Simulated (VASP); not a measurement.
# Mg5SiN2 (P3m1) in VASP: a series of runs

The runs below take Mg5SiN2 through single point, relaxation of cell and atoms, with PBE.

Program: VASP 6.6.1. These are calculated values, not measurements. Logs are shortened: lines on timing, memory, paths and dates and some standing lists are left out, and cuts for length are marked.

### 1 The cell of the first run

The structure is trigonal, space group P3m1 (No. 156). Conventional cell: a = 3.886 Å, b = 3.886 Å, c = 9.941 Å, α = 90.00°, β = 90.00°, γ = 120.00°. Mg (site symmetry 3m) has 4 N at 2.01 to 2.55 Å within 2.7 Å. Mg (site symmetry 3m) has 1 N at 2.07 Å and 3 Si at 2.57 Å within 2.7 Å. Mg (site symmetry 3m) has 1 N at 2.27 Å and 3 Si at 2.51 Å and 3 Mg at 2.82 Å within 3.0 Å. Mg (site symmetry 3m) has 3 N at 2.25 Å and 6 Mg at 2.95 to 3.11 Å and 1 Si at 3.16 Å within 3.2 Å. Within 3.1 Å of Mg (site symmetry 3m) lie 3 N at 2.31 Å and 6 Mg at 2.82 to 2.87 Å and 1 Si at 2.84 Å. Si (site symmetry 3m) has 8 Mg at 2.51 to 3.16 Å within 3.3 Å. Within 2.7 Å of N (site symmetry 3m) lie 5 Mg at 2.01 to 2.25 Å. N (site symmetry 3m) has 7 Mg at 2.27 to 2.55 Å within 3.0 Å.

### 2 Single point, PBE (atoms taken out)

Contents of INCAR:

```
PREC     = Accurate       # precision mode
ENCUT    = 520            # plane-wave cutoff, eV
EDIFF    = 1E-6           # SCF threshold, eV
ISMEAR   = 0              # smearing method
SIGMA    = 0.15           # smearing width, eV
LREAL    = F              # projectors in reciprocal space
LASPH    = T              # aspherical terms in the spheres
NELM     = 100            # most SCF steps
ALGO     = Normal         # electronic algorithm
ISIF     = 2              # what is computed and relaxed
LWAVE    = F              # write WAVECAR
LCHARG   = F              # write CHGCAR
GGA      = PE             # functional
NBANDS   = 22             # bands
```

Contents of KPOINTS:

```
Automatic mesh
0
Gamma
  4 4 2
```

Contents of POSCAR:

```
Mg5SiN2
1.0
    3.8863396363      0.0000000000      0.0000000000
   -1.9431698182      3.3656688528      0.0000000000
    0.0000000000      0.0000000000      9.9407793101
Mg Si N
5 1 2
Direct
    0.3333333333      0.6666666667      0.5365163678
    0.3333333333      0.6666666667      0.1263677288
    0.6666666667      0.3333333333      0.8874772651
    0.0000000000      0.0000000000      0.3195076941
    0.0000000000      0.0000000000      0.7157969047
    0.0000000000      0.0000000000      0.0012227385
    0.3333333333      0.6666666667      0.3344576513
    0.6666666667      0.3333333333      0.6586536497
```

Potentials or basis: VASP PAW PBE potentials, release 64 (Mg, Si, N).

Command:

```sh
> cat potpaw_PBE.64/Mg/POTCAR potpaw_PBE.64/Si/POTCAR potpaw_PBE.64/N/POTCAR > POTCAR
> mpirun -np 1 vasp_std > vasp.out
```

OUTCAR:

```text
PREC = Accurate
   ENCUT = 520
   EDIFF = 1E-6
   ISMEAR = 0
   LREAL = F
   LASPH = T
   NELM = 100
   ISIF = 2
   GGA = PE

 ion  position               nearest neighbor table
   1  0.333  0.667  0.537-   7 2.01   8 2.55   8 2.55   8 2.55   5 2.87   5 2.87   5 2.87   4 3.11
                             4 3.11   4 3.11
   2  0.333  0.667  0.126-   7 2.07   6 2.57   6 2.57   6 2.57   4 2.95   4 2.95   4 2.95   3 3.27
                             3 3.27   3 3.27
   3  0.667  0.333  0.887-   8 2.27   6 2.51   6 2.51   6 2.51   5 2.82   5 2.82   5 2.82   2 3.27
                             2 3.27   2 3.27
   4  0.000  0.000  0.320-   7 2.25   7 2.25   7 2.25   2 2.95   2 2.95   2 2.95   1 3.11   1 3.11
                             1 3.11   6 3.16
   5  0.000  0.000  0.716-   8 2.31   8 2.31   8 2.31   3 2.82   3 2.82   3 2.82   6 2.84   1 2.87
                             1 2.87   1 2.87
   6  0.000  0.000  0.001-   3 2.51   3 2.51   3 2.51   2 2.57   2 2.57   2 2.57   5 2.84   4 3.16

   7  0.333  0.667  0.334-   1 2.01   2 2.07   4 2.25   4 2.25   4 2.25
   8  0.667  0.333  0.659-   3 2.27   5 2.31   5 2.31   5 2.31   1 2.55   1 2.55   1 2.55

  LATTYP: Found a hexagonal cell.
 ALAT       =     3.8863396363
 C/A-ratio  =     2.5578771390

  Lattice vectors:

 A1 = (   3.8863396363,   0.0000000000,   0.0000000000)
 A2 = (  -1.9431698182,   3.3656688528,   0.0000000000)
 A3 = (   0.0000000000,   0.0000000000,   9.9407793101)

Analysis of symmetry for initial positions (statically):
=====================================================================
 Subroutine PRICEL returns:
 Original cell was already a primitive cell.

 Routine SETGRP: Setting up the symmetry group for a
 hexagonal supercell.

 Subroutine GETGRP returns: Found  6 space group operations
 (whereof  6 operations were pure point group operations)
 out of a pool of 24 trial point group operations.

The static configuration has the point symmetry C_3v.

Analysis of symmetry for dynamics (positions and initial velocities):
=====================================================================
 Subroutine PRICEL returns:
 Original cell was already a primitive cell.

 Routine SETGRP: Setting up the symmetry group for a
 hexagonal supercell.

 Subroutine GETGRP returns: Found  6 space group operations
 (whereof  6 operations were pure point group operations)
 out of a pool of 24 trial point group operations.

The dynamic configuration has the point symmetry C_3v.

 Subroutine INISYM returns: Found  6 space group operations
 (whereof  6 operations are pure point group operations),
 and found     1 'primitive' translations

----------------------------------------------------------------------------------------

                                     Primitive cell

  volume of cell :     130.0267

  direct lattice vectors                    reciprocal lattice vectors
     3.886339636  0.000000000  0.000000000     0.257311531  0.148558881  0.000000000
    -1.943169818  3.365668853  0.000000000     0.000000000  0.297117763  0.000000000
     0.000000000  0.000000000  9.940779310     0.000000000  0.000000000  0.100595735

  length of vectors
     3.886339636  3.886339636  9.940779310     0.297117763  0.297117763  0.100595735

  position of ions in fractional coordinates (direct lattice)
     0.333333333  0.666666667  0.536516368
     0.333333333  0.666666667  0.126367729
     0.666666667  0.333333333  0.887477265
     0.000000000  0.000000000  0.319507694
     0.000000000  0.000000000  0.715796905
     0.000000000  0.000000000  0.001222738
     0.333333333  0.666666667  0.334457651
     0.666666667  0.333333333  0.658653650

  ion indices of the primitive-cell ions
   primitive index   ion index
                 1           1
                 2           2
                 3           3
                 4           4
                 5           5
                 6           6
                 7           7
                 8           8

----------------------------------------------------------------------------------------

 KPOINTS: Automatic mesh

Automatic generation of k-mesh.
 Grid dimensions read from file:
 generate k-points for:    4    4    2

 Generating k-lattice:

  Cartesian coordinates                     Fractional coordinates (reciprocal lattice)
     0.064327883  0.037139720  0.000000000     0.250000000 -0.000000000  0.000000000
     0.000000000  0.074279441  0.000000000     0.000000000  0.250000000  0.000000000
     0.000000000  0.000000000  0.050297867     0.000000000  0.000000000  0.500000000

  Length of vectors
     0.074279441  0.074279441  0.050297867

  Shift w.r.t. Gamma in fractional coordinates (k-lattice)
     0.000000000  0.000000000  0.000000000

 Subroutine IBZKPT returns following result:
 ===========================================

 Found      8 irreducible k-points:

 Following reciprocal coordinates:
            Coordinates               Weight
[... 31 lines left out ...]
   NFREE  =      0    steps in history (QN), initial steepest desc. (CG)
   ISIF   =      2    stress and relaxation
   ISYM   =      2    0-nonsym 1-usesym 2-fastsym
   POTIM  = 0.5000    time-step for ionic-motion
   TEBEG  =    0.0;   TEEND  =   0.0 temperature during run
   PSTRESS=    0.0 pullay stress
   NELECT =      24.0000    total number of electrons
   NUPDOWN=      -1.0000    fix difference up-down
   EMIN   =  10.00;   EMAX   =-10.00  energy-range for DOS
   EFERMI =   0.00;   METHOD = LEGACY
   ISMEAR =     0;   SIGMA  =   0.15  broadening in eV -4-tet -1-fermi 0-gaus
   EFERMI_NEDOS =   21; number of points for ismear=-14 and -15
   IALGO  =     38    algorithm
   IMIX   =      4    mixing-type and parameters
     AMIX     =   0.40;   BMIX     =  1.00
     AMIX_MAG =   1.60;   BMIX_MAG =  1.00
  volume/ion in A,a.u.               =      16.25       109.68
  Fermi-wavevector in a.u.,A,eV,Ry     =   0.932111  1.761435 11.821167  0.868831
  Thomas-Fermi vector in A             =   2.058675
   LORBIT       =      0    0 simple, 1 ext, 2 COOP (PROOUT), +10 PAW based schemes
   GGA     = PE    functional components
   LHFCALC =     F    Hartree Fock is set to
   AEXX    =    0.0000 exact exchange contribution
   IVDW    =     0    specifies the selected vdW correction
   LEPSILON=     F    determine dielectric tensor
   LRPA    =     F    only Hartree local field effects (RPA)
 non-spin polarized calculation
 Gauss-broadening in eV      SIGMA  =   0.15
  energy-cutoff  :      520.00
  volume of cell :      130.03
 maximum number of plane-waves:      3535
 NGX is ok and might be reduce to    30

 number of electron      23.9999998 magnetization

 Free energy of the ion-electron system (eV)
  ---------------------------------------------------
  ext. energy  EPLUGINS =         0.00000000
  ---------------------------------------------------
  free energy    TOTEN  =       -31.21594312 eV

  energy without entropy =      -31.18349199  energy(sigma->0) =      -31.19971756

 E-fermi :   4.1932     XC(G=0):  -9.2766

 val. band max:        4.0976539641   @ k =   0.2500   0.0000   0.5000
 cond. band min:       4.3104036065   @ k =   0.2500   0.0000   0.0000
 fundamental gap:      0.2127496425
 Fermi energy:         4.1931865013

 k-point     1 :       0.0000    0.0000    0.0000
  band No.  band energies     occupation
      1     -10.2350      2.00000
      2      -9.5793      2.00000
      3      -5.2507      2.00000
      4      -0.9992      2.00000
      5      -0.7063      2.00000
      6       1.2857      2.00000
[... 14 lines left out ...]
     21      10.2733      0.00000
     22      10.2876      0.00000

 k-point     2 :       0.2500    0.0000    0.0000
  band No.  band energies     occupation
      1     -10.0214      2.00000
      2      -9.4217      2.00000
      3      -4.5993      2.00000
      4      -0.9422      2.00000
      5      -0.5610      2.00000
      6       0.3087      2.00000
[... 14 lines left out ...]
     21      10.1299      0.00000
     22      10.1820      0.00000
[... 123 lines left out ...]
     21      10.0141      0.00000
     22      10.5554      0.00000

 k-point     8 :       0.2500    0.2500    0.5000
  band No.  band energies     occupation
      1      -9.7885      2.00000
      2      -9.2560      2.00000
      3      -3.5608      2.00000
      4      -1.2101      2.00000
      5      -0.3363      2.00000
      6       0.0265      2.00000
[... 14 lines left out ...]
     21       9.7824      0.00000
     22      10.1673      0.00000

------------------------ aborting loop because EDIFF is reached ----------------------------------------

  FORCE on cell =-STRESS in cart. coord.  units (eV):
  Direction    XX          YY          ZZ          XY          YZ          ZX
  --------------------------------------------------------------------------------------
  -------------------------------------------------------------------------------------
  Total        0.0019607      0.0019607      0.3266605     -0.0000000      0.0000000     -0.0000000
  in kB        0.0241596      0.0241596      4.0250811     -0.0000000      0.0000000     -0.0000000
  external PRESSURE =       1.3578001 kB  Pullay stress =       0.0000000 kB

 VOLUME and BASIS-vectors are now :
 -----------------------------------------------------------------------------
  energy-cutoff  :      520.00
  volume of cell :      130.03
      direct lattice vectors                 reciprocal lattice vectors
     3.886339636  0.000000000  0.000000000     0.257311531  0.148558881  0.000000000
    -1.943169818  3.365668853  0.000000000     0.000000000  0.297117763  0.000000000
     0.000000000  0.000000000  9.940779310     0.000000000  0.000000000  0.100595735

 POSITION                                       TOTAL-FORCE (eV/Angst)
 -----------------------------------------------------------------------------------
     -0.00000      2.24378      5.33339        -0.000000      0.000000      0.011955
     -0.00000      2.24378      1.25619        -0.000000      0.000000      0.048957
      1.94317      1.12189      8.82222        -0.000000      0.000000     -0.034407
      0.00000      0.00000      3.17616         0.000000     -0.000000      0.020602
      0.00000      0.00000      7.11558         0.000000      0.000000      0.001382
      0.00000      0.00000      0.01215        -0.000000      0.000000     -0.001580
     -0.00000      2.24378      3.32477         0.000000      0.000000     -0.053871
      1.94317      1.12189      6.54753        -0.000000      0.000000      0.006962
 -----------------------------------------------------------------------------------
    total drift:                               -0.000000      0.000000     -0.000468

  FREE ENERGIE OF THE ION-ELECTRON SYSTEM (eV)
  ---------------------------------------------------
  free  energy   TOTEN  =       -31.2159431194 eV

  energy  without entropy=      -31.1834919932  energy(sigma->0) =      -31.19971756
```

Wall time 1.7 min (1 thread of Intel Xeon 8259CL, shared host); peak memory 0.25 GiB.

Results:

```
Free energy            : -31.2159 eV
Pressure               : 0.1 GPa
Largest force          : 0.054 eV/Å
Band gap on the k mesh : zero (bands 12 and 13 overlap by 1.05 eV)
```

Forces in eV/Å, atoms in the order of the input:
```
Mg   0.000  0.000  0.012
Mg   0.000  0.000  0.049
Mg   0.000  0.000 -0.034
Mg   0.000  0.000  0.021
Mg   0.000  0.000  0.001
Si   0.000  0.000 -0.002
N    0.000  0.000 -0.054
N    0.000  0.000  0.007
```

Levels at points of the mesh, in eV from the Fermi level:
```
           k point  band 8  band 9  band 10  band 11  band 12  band 13  band 14  band 15  band 16  band 17
(0.00, 0.00, 0.00)   -2.11   -2.11    -2.07    -1.53     0.76     0.76     1.38     2.44     4.42     4.50
(0.50, 0.00, 0.00)   -3.26   -3.13    -2.50    -2.27    -0.65    -0.29     1.75     1.89     2.31     2.88
(0.00, 0.00, 0.50)   -2.91   -2.11    -2.11    -0.44     0.55     0.75     0.75     3.30     4.45     4.45
(0.50, 0.00, 0.50)   -3.45   -3.35    -2.51    -1.92    -0.63     0.14     0.89     1.85     2.37     3.25
```

Caveat: the k points lie up to 0.47 Å⁻¹ apart, too coarse for converged energies and pressures of a metal; the cell differs from its parent crystal (atoms taken out).

### 3 Relaxation of cell and atoms, PBE (atoms taken out)

Contents of INCAR:

```
ALGO = Normal
EDIFF = 1E-6
EDIFFG = -0.08
ENCUT = 600
GGA = PE
IBRION = 2
ISIF = 3
ISMEAR = 0
LASPH = T
LCHARG = F
LREAL = F
LWAVE = F
NELM = 60
NSW = 36
PREC = Accurate
SIGMA = 0.15
```

Contents of KPOINTS:

```
k-points
0
Gamma
  4 4 2
```

Contents of POSCAR:

```
Mg5SiN2
1.0
    3.8000000000      0.0000000000      0.0000000000
   -1.9000000000      3.2908965300      0.0000000000
    0.0000000000      0.0000000000      9.2000000000
Mg Si N
5 1 2
Direct
    0.3333333300      0.6666666700      0.5800000000
    0.3333333300      0.6666666700      0.1200000000
    0.6666666700      0.3333333300      0.8800000000
    0.0000000000      0.0000000000      0.2700000000
    0.0000000000      0.0000000000      0.7300000000
    0.0000000000      0.0000000000      0.0000000000
    0.3333333300      0.6666666700      0.3500000000
    0.6666666700      0.3333333300      0.6500000000
```

Potentials or basis: VASP PAW PBE potentials, release 64 (Mg, Si, N).

Command:

```sh
> cat potpaw_PBE.64/Mg/POTCAR potpaw_PBE.64/Si/POTCAR potpaw_PBE.64/N/POTCAR > POTCAR
> mpirun -np 1 vasp_std > vasp.out
```

It took 7.2 min on 1 thread of Intel Xeon 8259CL, shared host; peak memory 0.27 GiB.

Results (log left out):

```yaml
Free_energy: -31.2146 eV
Relaxed_volume: 16.25 Å³/atom
Relaxed_cell: a = 3.876 Å, b = 3.876 Å, c = 9.996 Å, α = 90.00°, β = 90.00°, γ = 120.00°
Space_group_after_relaxing_to_0.1_Å: P3m1 (No. 156)
Energy_gained_by_relaxing: 320.7 meV/atom
Ionic_steps: 13
Pressure_after_relaxing: 0.1 GPa
Largest_force_after_relaxing: 0.066 eV/Å
Band_gap_on_the_k_mesh: zero (bands 12 and 13 overlap by 1.10 eV)
```

Forces in eV/Å, atoms in the order of the input:
```
Mg   0.000  0.000 -0.054
Mg   0.000  0.000  0.052
Mg   0.000  0.000 -0.013
Mg   0.000  0.000  0.066
Mg   0.000  0.000 -0.011
Si   0.000  0.000 -0.062
N    0.000  0.000  0.021
N    0.000  0.000  0.001
```

Stress tensor (GPa, compression positive):
```
0.16 0.00 0.00
0.00 0.16 0.00
0.00 0.00 0.00
```

Step by step:
| step | energy change (eV) | largest force (eV/Å) | pressure (GPa) | volume (Å³) |
| --- | --- | --- | --- | --- |
| 1 | 0.0000 | 4.8134 | 13.08 | 115.05 |
| 2 | -2.0378 | 1.9600 | -2.49 | 135.73 |
| 3 | -2.0858 | 1.6806 | -4.16 | 139.56 |
| 4 | -2.4273 | 0.5890 | -1.03 | 133.03 |
| 5 | -2.4715 | 0.4159 | 0.91 | 129.92 |
| 6 | -2.5440 | 0.1906 | 0.37 | 130.02 |
| 7 | -2.5482 | 0.3463 | 0.27 | 130.04 |
| 8 | -2.5572 | 0.1955 | -0.13 | 130.68 |
| 9 | -2.5602 | 0.0846 | -0.55 | 131.37 |
| 10 | -2.5637 | 0.1023 | 0.08 | 130.21 |
| 11 | -2.5637 | 0.1029 | 0.10 | 130.19 |
| 12 | -2.5655 | 0.0826 | 0.10 | 130.10 |
| 13 | -2.5660 | 0.0656 | 0.11 | 130.02 |

Final structure:
```
Mg Si N
1.0
     3.87550    0.00000    0.00000
    -1.93775    3.35628    0.00000
     0.00000    0.00000    9.99576
Mg Si N
5 1 2
Direct
  0.33333 0.66667 0.53614
  0.33333 0.66667 0.12702
  0.66667 0.33333 0.88703
  0.00000 0.00000 0.31897
  0.00000 0.00000 0.71552
  0.00000 0.00000 0.00208
  0.33333 0.66667 0.33401
  0.66667 0.33333 0.65925
```

Levels at points of the mesh, in eV from the Fermi level:
```
           k point  band 9  band 10  band 11  band 12  band 13  band 14  band 15  band 16
(0.00, 0.00, 0.00)   -2.12    -2.11    -1.56     0.78     0.78     1.36     2.38     4.45
(0.50, 0.00, 0.00)   -3.17    -2.51    -2.30    -0.64    -0.32     1.72     1.86     2.29
(0.00, 0.00, 0.50)   -2.12    -2.12    -0.46     0.52     0.78     0.78     3.26     4.48
(0.50, 0.00, 0.50)   -3.38    -2.52    -1.95    -0.63     0.13     0.86     1.79     2.37
```

Caveat: the k points lie up to 0.47 Å⁻¹ apart in the final cell, too coarse for converged energies and pressures of a metal; the cell differs from its parent crystal (atoms taken out); the relaxation stopped at a loose force limit of 0.08 eV/Å, so its end isn't a converged minimum.

### 4 Single point, PBE (atoms taken out)

Contents of INCAR:

```
  PREC = Accurate
  ENCUT = 520
  EDIFF = 1E-7
  ISMEAR = 0
  SIGMA = 0.1
  LREAL = F
  LASPH = T
  NELM = 100
  ALGO = Normal
  ISIF = 2
  LWAVE = F
  LCHARG = F
  GGA = PE
  NBANDS = 22
```

Contents of KPOINTS:

```
Automatic mesh
0
Gamma
  12 12 4
```

Contents of POSCAR:

```
Mg5SiN2
1.0
    3.8811304632      0.0000000000      0.0000000000
   -1.9405652316      3.3611575765      0.0000000000
    0.0000000000      0.0000000000     10.0348367415
Mg Si N
5 1 2
Direct
    0.3333333333      0.6666666667      0.5351837484
    0.3333333333      0.6666666667      0.1276641490
    0.6666666667      0.3333333333      0.8868345857
    0.0000000000      0.0000000000      0.3200038706
    0.0000000000      0.0000000000      0.7148220969
    0.0000000000      0.0000000000      0.0015432807
    0.3333333333      0.6666666667      0.3343170745
    0.6666666667      0.3333333333      0.6596311941
```

Command:

```sh
> cat potpaw_PBE.64/Mg/POTCAR potpaw_PBE.64/Si/POTCAR potpaw_PBE.64/N/POTCAR > POTCAR
> mpirun -np 1 vasp_std > vasp.out
```

Run time: 7.1 min. Hardware: 1 thread of Intel Xeon 8259CL, shared host; peak memory 0.38 GiB.

It converged, with:

```
Free energy            : -31.2664 eV
Pressure               : -0.2 GPa
Largest force          : 0.011 eV/Å
Band gap on the k mesh : zero (bands 12 and 13 overlap by 1.12 eV)
```

Forces on the atoms (eV/Å):
```
Mg   0.000  0.000  0.002
Mg   0.000  0.000  0.009
Mg   0.000  0.000 -0.011
Mg   0.000  0.000  0.006
Mg   0.000  0.000 -0.002
Si   0.000  0.000 -0.003
N    0.000  0.000 -0.008
N    0.000  0.000  0.006
```

Levels at points of the mesh, in eV from the Fermi level:
```tsv
k point	band 8	band 9	band 10	band 11	band 12	band 13	band 14	band 15	band 16	band 17
(0.00, 0.00, 0.00)	-2.11	-2.11	-2.09	-1.54	0.82	0.82	1.34	2.38	4.47	4.58
(0.50, 0.00, 0.00)	-3.27	-3.12	-2.50	-2.27	-0.60	-0.30	1.73	1.87	2.30	2.84
(0.00, 0.00, 0.50)	-2.85	-2.11	-2.11	-0.45	0.50	0.82	0.82	3.25	4.46	4.53
(0.50, 0.00, 0.50)	-3.39	-3.34	-2.51	-1.92	-0.58	0.15	0.87	1.78	2.41	3.22
```

Caveat: the cell differs from its parent crystal (atoms taken out).

### 5 The runs side by side

```tsv
task	cell	k mesh	cutoff (eV)	smearing	gap on the mesh (eV)	pressure (GPa)	largest force (eV/Å)
single point	a = 3.886, b = 3.886, c = 9.941 Å, angles 90.0, 90.0, 120.0°, 8 atoms, atomic positions A	4 × 4 × 2	520	gaussian 0.15 eV	none	0.1	0.05
relaxation of cell and atoms	relaxed from a = 3.800, b = 3.800, c = 9.200 Å, angles 90.0, 90.0, 120.0°, 8 atoms, atomic positions B	4 × 4 × 2	600	gaussian 0.15 eV	none	0.1	0.07
single point	a = 3.881, b = 3.881, c = 10.035 Å, angles 90.0, 90.0, 120.0°, 8 atoms, atomic positions C	12 × 12 × 4	520	gaussian 0.1 eV	none	-0.2	0.01
```

Alike in all rows: level PBE; potentials or basis VASP PAW PBE potentials, release 64 (Mg, Si, N); no spin polarisation.

Caveats: some runs use coarse meshes; the relaxation stopped at a loose force limit of 0.08 eV/Å, so its end isn't a converged minimum (at least some runs).

Absolute energies hang on the potentials; compare differences alone.

The gap in the log of VASP goes by the Fermi energy; the results here count the filled bands.